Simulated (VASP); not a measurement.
A run of VASP 6.6.1:

POSCAR

```
MoRh
1.0
    2.7576522470      0.0000000000      0.0000000000
   -1.3788256303      2.3881969081      0.0000000000
    0.0000000000      0.0000000000      4.3773952295
Mo Rh
1 1
Direct
    0.0000000000      0.0000000000      0.5000000000
    0.3333333333      0.6666666667      0.0000000000
```

Contents of INCAR.step1:

```
PREC = Accurate
ENCUT = 520
ISMEAR = 1
SIGMA = 0.05
LREAL = F
LASPH = T
NELM = 60
NBANDS = 22
GGA = PE
ALGO = Normal
EDIFF = 1E-4
LWAVE = T
LCHARG = F
```

The input INCAR.step2:

```
PREC = Accurate
ENCUT = 520
EDIFF = 1E-6
ISMEAR = 1
SIGMA = 0.05
LREAL = F
LASPH = T
NELM = 60
ALGO = Normal
ISIF = 2
LWAVE = F
LCHARG = T
METAGGA = R2SCAN
LMIXTAU = T
LELF = T
LVHAR = T
NBANDS = 22
ISTART = 1
```

Contents of KPOINTS:

```
regular mesh
0
Gamma
  12 12 7
```

Potentials or basis: VASP PAW PBE potentials, release 64 (Mo_sv, Rh_pv).

The run is started by

```console
$ cat potpaw_PBE.64/Mo_sv/POTCAR potpaw_PBE.64/Rh_pv/POTCAR > POTCAR
$ cp INCAR.step1 INCAR
$ mpirun -np 1 vasp_std > vasp.out
$ cp INCAR.step2 INCAR
$ mpirun -np 1 vasp_std > vasp.out
```

Hardware: 1 thread of Intel Xeon 8481C (shared host).

Problem. How long does it take, and how much memory?

Solution. Wall time 2 min on 1 thread of Intel Xeon 8481C, on a shared host, peak memory 0.19 GiB. Counts: k points 76.
